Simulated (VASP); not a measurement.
# Al32H (a cell with a defect) in VASP: single point with PBE

Aim: the single point of Al32H (a cell with a defect) with PBE.

All numbers are computed with VASP 6.6.1; they aren't measurements. Logs are shortened: lines on timing, memory, paths and dates and some standing lists are left out, and cuts for length are marked.

## 1. The cell of the first run

The cell holds a defect, 33 atoms: a = 8.100 Å, b = 8.100 Å, c = 8.100 Å, α = 90.00°, β = 90.00°, γ = 90.00°.

## 2. Single point, PBE

Input file INCAR:

```
SYSTEM = Al32H
PREC = Accurate ; ENCUT = 400
EDIFF = 1E-6 ; ISMEAR = -1
SIGMA = 0.05 ; LREAL = Auto
LASPH = .TRUE. ; NELM = 120
ALGO = Normal ; ISIF = 2
LWAVE = .FALSE. ; LCHARG = .TRUE.
GGA = PE ; LELF = .TRUE.
LVHAR = .TRUE. ; NBANDS = 70
GGA_COMPAT = .FALSE.
```

Input file KPOINTS:

```
Automatic mesh
0
G
  3 3 3
  0 0 0
```

Input file POSCAR:

```
Al32H
1.0
    8.1000000000      0.0000000000      0.0000000000
    0.0000000000      8.1000000000      0.0000000000
    0.0000000000      0.0000000000      8.1000000000
Al H
32 1
Direct
    0.5058488889      0.0000522222      0.0000074074
    0.7500053086      0.2512964198      0.0000007407
    0.7500048148      0.0000062963      0.2512860494
   -0.0057872840      0.0000514815      0.0000072840
    0.2499838272      0.2557290123      0.0000071605
    0.5012812346      0.4999859259      0.0000009877
    0.7500040741      0.7487296296      0.0000009877
    0.2499834568      0.0000517284      0.2558039506
    0.4996541975      0.2496374074      0.2496481481
    0.7500029630      0.4999906173      0.2508745679
    0.5012796296      0.0000066667      0.4999980247
    0.7500027160      0.2508691358      0.4999987654
    0.7500046914      0.0000065432      0.7487176543
   -0.0012896296      0.4999846914      0.0000008642
    0.2499829630      0.7440786420      0.0000075309
    0.0003546914      0.2496365432      0.2496479012
    0.2499980247      0.4999849383      0.2512875309
    0.4996593827      0.7503324691      0.2496544444
   -0.0012880247      0.0000061728      0.4999979012
    0.2499981481      0.2512962963      0.4999976543
    0.5008777778      0.4999902469      0.4999986420
    0.7500033333      0.7491166667      0.4999985185
    0.2499833333      0.0000520988      0.7441688889
    0.4996544444      0.2496381481      0.7503477778
    0.7500030864      0.4999903704      0.7491233333
    0.0003506173      0.7503344444      0.2496516049
   -0.0008732099      0.4999907407      0.4999987654
    0.2499976543      0.7487297531      0.4999981481
    0.0003545679      0.2496367901      0.7503481481
    0.2499979012      0.4999855556      0.7487161728
    0.4996607407      0.7503312346      0.7503409877
    0.0003493827      0.7503337037      0.7503440741
    0.2505335802     -0.0016669136      0.9997638272
```

Potentials or basis: VASP PAW PBE potentials, release 64 (Al, H).

On the command line:

```console
cat potpaw_PBE.64/Al/POTCAR potpaw_PBE.64/H/POTCAR > POTCAR
mpirun -np 1 vasp_std > vasp.out
```

OUTCAR:

```text
SYSTEM = Al32H
   PREC = Accurate
   ENCUT = 400
   EDIFF = 1E-6
   ISMEAR = -1
   LREAL = Auto
   LASPH = .TRUE.
   NELM = 120
   ISIF = 2
   GGA = PE

 ion  position               nearest neighbor table
   1  0.506  0.000  0.000-  33 2.07   2 2.84   3 2.84  13 2.84   7 2.84   9 2.86  24 2.86  18 2.86
                            31 2.86   5 2.93   8 2.93  23 2.93  15 2.93
   2  0.750  0.251  0.000-   1 2.84   4 2.84  14 2.85   6 2.85  10 2.86  25 2.86  16 2.86   9 2.86
                            29 2.86  24 2.86  13 2.88   3 2.88
   3  0.750  0.000  0.251-   1 2.84   4 2.84  19 2.85  11 2.85  12 2.86  22 2.86  16 2.86   9 2.86
                            26 2.86  18 2.86   7 2.88   2 2.88
   4  0.994  0.000  0.000-  33 2.08   2 2.84   3 2.84  13 2.84   7 2.84  16 2.86  29 2.86  26 2.86
                            32 2.86   5 2.93   8 2.93  23 2.93  15 2.93
   5  0.250  0.256  0.000-  33 2.08  14 2.84  17 2.84  30 2.84   6 2.84  16 2.86  29 2.86   9 2.86
                            24 2.86   4 2.93   8 2.93  23 2.93   1 2.93
   6  0.501  0.500  0.000-  15 2.84   5 2.84   2 2.85   7 2.85  10 2.86  25 2.86   9 2.86  18 2.86
                            24 2.86  31 2.86  30 2.88  17 2.88
   7  0.750  0.749  0.000-   1 2.84   4 2.84  14 2.85   6 2.85  10 2.86  25 2.86  26 2.86  18 2.86
                            32 2.86  31 2.86  13 2.88   3 2.88
   8  0.250  0.000  0.256-  33 2.07  20 2.84  19 2.84  11 2.84  28 2.84  16 2.86   9 2.86  26 2.86
                            18 2.86   5 2.93   4 2.93   1 2.93  15 2.93
   9  0.500  0.250  0.250-   1 2.86   8 2.86   5 2.86  11 2.86   3 2.86   6 2.86   2 2.86  17 2.86
[... 32 lines left out ...]
                            31 2.87  32 2.87  24 2.87  29 2.87
  26  0.000  0.750  0.250-  15 2.86   8 2.86   4 2.86  28 2.86  17 2.86   7 2.86  14 2.86   3 2.86
                            19 2.86  27 2.87  10 2.87  22 2.87
  27  0.999  0.500  0.500-  12 2.85  10 2.85  25 2.85  22 2.85  20 2.86  17 2.86  30 2.86  28 2.86
                            32 2.87  26 2.87  29 2.87  16 2.87
  28  0.250  0.749  0.500-  23 2.84   8 2.84  17 2.85  30 2.85  27 2.86  21 2.86  26 2.86  32 2.86
                            18 2.86  31 2.86  11 2.88  19 2.88
  29  0.000  0.250  0.750-  23 2.86   4 2.86   5 2.86  13 2.86  19 2.86  30 2.86  20 2.86  14 2.86
                             2 2.86  12 2.87  27 2.87  25 2.87
  30  0.250  0.500  0.749-  15 2.84   5 2.84  20 2.85  28 2.85  27 2.86  21 2.86  29 2.86  32 2.86
                            24 2.86  31 2.86   6 2.88  14 2.88
  31  0.500  0.750  0.750-  15 2.86   1 2.86  23 2.86   7 2.86   6 2.86  28 2.86  30 2.86  11 2.86
                            13 2.86  25 2.87  21 2.87  22 2.87
  32  0.000  0.750  0.750-  15 2.86  23 2.86   4 2.86  28 2.86  30 2.86   7 2.86  14 2.86  13 2.86
                            19 2.86  27 2.87  25 2.87  22 2.87
  33  0.251  0.998  1.000-  15 2.06   1 2.07  23 2.07   8 2.07   4 2.08   5 2.08

  LATTYP: Found a simple cubic cell.
 ALAT       =     8.1000000000

  Lattice vectors:

 A1 = (   8.1000000000,   0.0000000000,   0.0000000000)
 A2 = (   0.0000000000,   8.1000000000,   0.0000000000)
 A3 = (   0.0000000000,   0.0000000000,   8.1000000000)
[... 193 lines left out ...]
   ISMEAR =    -1;   SIGMA  =   0.05  broadening in eV -4-tet -1-fermi 0-gaus
   EFERMI_NEDOS =   21; number of points for ismear=-14 and -15
   IALGO  =     38    algorithm
   IMIX   =      4    mixing-type and parameters
     AMIX     =   0.40;   BMIX     =  1.00
     AMIX_MAG =   1.60;   BMIX_MAG =  1.00
  volume/ion in A,a.u.               =      16.10       108.68
  Fermi-wavevector in a.u.,A,eV,Ry     =   0.928639  1.754874 11.733269  0.862371
  Thomas-Fermi vector in A             =   2.054837
   LORBIT       =      0    0 simple, 1 ext, 2 COOP (PROOUT), +10 PAW based schemes
   GGA     = PE    functional components
   LHFCALC =     F    Hartree Fock is set to
   AEXX    =    0.0000 exact exchange contribution
   IVDW    =     0    specifies the selected vdW correction
   LEPSILON=     F    determine dielectric tensor
   LRPA    =     F    only Hartree local field effects (RPA)
 non-spin polarized calculation
  energy-cutoff  :      400.00
  volume of cell :      531.44
 maximum number of plane-waves:      9771
 NGX is ok and might be reduce to    54

 number of electron      97.0000003 magnetization

 Free energy of the ion-electron system (eV)
  ---------------------------------------------------
  ext. energy  EPLUGINS =         0.00000000
  ---------------------------------------------------
  free energy    TOTEN  =      -123.26432575 eV

  energy without entropy =     -123.21969197  energy(sigma->0) =     -123.24200886

 E-fermi :   7.8633     XC(G=0): -10.1959

 val. band max:        7.7220431102   @ k =  -0.3333  -0.3333   0.3333
 cond. band min:       7.9932988880   @ k =   0.0000   0.0000   0.3333
 fundamental gap:      0.2712557778
 Fermi energy:         7.8632723131

 k-point     1 :       0.0000    0.0000    0.0000
  band No.  band energies     occupation
      1      -3.2845      2.00000
      2      -1.6538      2.00000
      3      -0.9214      2.00000
      4      -0.9214      2.00000
      5      -0.8947      2.00000
      6      -0.8947      2.00000
[... 871 lines left out ...]
     59       9.7692      0.00000
     60       9.7692      0.00000
 [bands above 60 left out]

------------------------ aborting loop because EDIFF is reached ----------------------------------------

  FORCE on cell =-STRESS in cart. coord.  units (eV):
  Direction    XX          YY          ZZ          XY          YZ          ZX
  --------------------------------------------------------------------------------------
  -------------------------------------------------------------------------------------
  Total        0.2820317      0.2830406      0.2819181     -0.0000524     -0.0002077      0.0001294
  in kB        0.8502632      0.8533049      0.8499208     -0.0001581     -0.0006262      0.0003901
  external PRESSURE =       0.8511630 kB  Pullay stress =       0.0000000 kB

 VOLUME and BASIS-vectors are now :
 -----------------------------------------------------------------------------
  energy-cutoff  :      400.00
  volume of cell :      531.44
      direct lattice vectors                 reciprocal lattice vectors
     8.100000000  0.000000000  0.000000000     0.123456790  0.000000000  0.000000000
     0.000000000  8.100000000  0.000000000     0.000000000  0.123456790  0.000000000
     0.000000000  0.000000000  8.100000000     0.000000000  0.000000000  0.123456790

 POSITION                                       TOTAL-FORCE (eV/Angst)
 -----------------------------------------------------------------------------------
      4.09738      0.00042      0.00006         0.000265     -0.000587     -0.000070
      6.07504      2.03550      0.00001         0.000044      0.004148     -0.000013
      6.07504      0.00005      2.03542         0.000041     -0.000070      0.004103
      8.05312      0.00042      0.00006         0.000959     -0.000440     -0.000065
      2.02487      2.07140      0.00006         0.000149     -0.002024     -0.000066
      4.06038      4.04989      0.00001         0.001847     -0.000091     -0.000017
[... 25 lines left out ...]
      0.00283      6.07770      6.07779         0.001956      0.002181      0.002035
      2.02932      8.08650      8.09809        -0.001703      0.005198      0.000763
 -----------------------------------------------------------------------------------
    total drift:                               -0.000415      0.000213      0.000177

  FREE ENERGIE OF THE ION-ELECTRON SYSTEM (eV)
  ---------------------------------------------------
  free  energy   TOTEN  =      -123.2643257504 eV

  energy  without entropy=     -123.2196919740  energy(sigma->0) =     -123.24200886
```

OSZICAR:

```text
N       E                     dE             d eps       ncg     rms          rms(c)
DAV:   1     0.994304946837E+02    0.99430E+02   -0.28551E+04  1960   0.895E+02
DAV:   2    -0.111872794658E+03   -0.21130E+03   -0.19674E+03  2304   0.130E+02
DAV:   3    -0.123910314754E+03   -0.12038E+02   -0.11530E+02  2432   0.257E+01
DAV:   4    -0.124136971953E+03   -0.22666E+00   -0.22462E+00  2338   0.372E+00
DAV:   5    -0.124139847784E+03   -0.28758E-02   -0.28740E-02  2348   0.470E-01    0.754E+00
DAV:   6    -0.123583741802E+03    0.55611E+00   -0.15706E-01  2834   0.128E+00    0.434E+00
DAV:   7    -0.123277263051E+03    0.30648E+00   -0.54780E-01  2220   0.173E+00    0.761E-01
DAV:   8    -0.123267555400E+03    0.97077E-02   -0.53185E-02  2272   0.624E-01    0.433E-01
DAV:   9    -0.123264550655E+03    0.30047E-02   -0.17867E-02  2300   0.275E-01    0.150E-01
DAV:  10    -0.123264361098E+03    0.18956E-03   -0.27757E-03  2330   0.127E-01    0.149E-01
DAV:  11    -0.123264366324E+03   -0.52260E-05   -0.19073E-04  2292   0.320E-02    0.365E-02
DAV:  12    -0.123264324117E+03    0.42206E-04   -0.45461E-05  2778   0.194E-02    0.843E-03
DAV:  13    -0.123264326696E+03   -0.25790E-05   -0.44061E-05  2198   0.110E-02    0.675E-03
DAV:  14    -0.123264325750E+03    0.94587E-06   -0.17185E-06  1720   0.351E-03
   1 F= -.12326433E+03 E0= -.12324201E+03  d E =-.446338E-01
```

stdout:

```text
POSCAR found type information on POSCAR AlH
 POSCAR found :  2 types and      33 ions
 scaLAPACK will be used
 LDA part: xc-table for (Slater+PW92), standard interpolation
 POSCAR, INCAR and KPOINTS ok, starting setup
 FFT: planning ... GRIDC
 FFT: planning ... GRID_SOFT
 FFT: planning ... GRID
 WAVECAR not read
 entering main loop
```

Run time: 12 min. Hardware: 1 thread of Oxide Virtual Turin-like, shared host; peak memory 0.46 GiB.

Results:

* Free energy: -123.2643 eV
* Pressure: 0.1 GPa
* Largest force: 0.006 eV/Å
* Band gap on the k mesh: zero (an odd number of electrons rules out a gap without spin polarisation)

Forces on the atoms (eV/Å):
```
Al   0.000 -0.001  0.000
Al   0.000  0.004  0.000
Al   0.000  0.000  0.004
Al   0.001  0.000  0.000
Al   0.000 -0.002  0.000
Al   0.002  0.000  0.000
Al   0.000 -0.004  0.000
Al   0.000 -0.001 -0.001
Al  -0.002 -0.002 -0.002
Al   0.000  0.000  0.003
Al   0.002  0.000  0.000
Al   0.000  0.003  0.000
Al   0.000  0.000 -0.004
Al  -0.002  0.000  0.000
Al   0.000 -0.002  0.000
Al   0.002 -0.002 -0.002
Al   0.000  0.000  0.004
Al  -0.002  0.002 -0.002
Al  -0.002  0.000  0.000
Al   0.000  0.004  0.000
Al   0.002  0.000  0.000
Al   0.000 -0.003  0.000
Al   0.000 -0.001  0.000
Al  -0.002 -0.002  0.002
Al   0.000  0.000 -0.003
Al   0.002  0.002 -0.002
Al  -0.002  0.000  0.000
Al   0.000 -0.004  0.000
Al   0.002 -0.002  0.002
Al   0.000  0.000 -0.004
Al  -0.002  0.002  0.002
Al   0.002  0.002  0.002
H   -0.002  0.005  0.001
```

The gap in the log of VASP goes by the Fermi energy; the results here count the filled bands.